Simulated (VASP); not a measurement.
# GdO: single point with PBE

The system is GdO.

```
Gd O
1.0
     0.00000    2.70000    2.70000
     2.70000    0.00000    2.70000
     2.70000    2.70000    0.00000
Gd O
1 1
Direct
  0.00000 0.00000 0.00000
  0.25000 0.25000 0.25000
```

```json
{"Program": "VASP 6.6.1", "Task": "single point", "Functional": "PBE", "Potentials or basis": "VASP PAW PBE potentials, release 64 (Gd, O)", "Cutoff": "520 eV", "k mesh": "12 × 12 × 12", "Occupations": "fermi-dirac, width 0.03 eV", "Spin": "collinear spin, ferromagnetic start", "Starting moments": "[7.0, 0.0] μB"}
```

The pressure is -0.6 GPa and the net moment is 7.57 μB per cell. The site moments are Gd +6.88; O -0.02 μB and the valence electrons inside the program's atomic spheres are Gd 15.21; O 5.00.

Levels at points of the mesh, in eV from the Fermi level:
Spin up:
```
           k point  band 13  band 14  band 15  band 16  band 17  band 18  band 19  band 20
(0.00, 0.00, 0.00)    -4.70    -4.70    -4.70    -2.21     2.56     2.56     4.49     4.49
(0.50, 0.00, 0.00)    -4.63    -4.57    -4.57     0.19     2.43     2.43     2.97     4.60
(0.50, 0.50, 0.00)    -4.65    -4.17    -4.17    -0.89     1.01     4.13     4.63     4.63
```
Spin down:
| k point | band 6 | band 7 | band 8 | band 9 | band 10 | band 11 |
| --- | --- | --- | --- | --- | --- | --- |
| (0.00, 0.00, 0.00) | -5.58 | -5.58 | -5.58 | -1.42 | 0.38 | 0.38 |
| (0.50, 0.00, 0.00) | -5.18 | -5.18 | -5.16 | 0.09 | 0.27 | 0.42 |
| (0.50, 0.50, 0.00) | -6.11 | -4.49 | -4.49 | 0.23 | 0.29 | 0.39 |

Run time: 3.1 min on 1 thread of Intel(R) Xeon(R) Platinum 8259CL CPU @ 2.50GHz (Skylake/Cascade Lake), with other jobs on the host, peak memory 0.25 GiB.

Caveat: spin-orbit coupling is left out, which moves the levels of the heavy elements; a cell with one magnetic atom can't hold antiferromagnetic order, which such compounds often take; semilocal functionals describe open f shells poorly, which spoils levels, moments and volumes. The state reached can hang on the start; a lower one may exist.
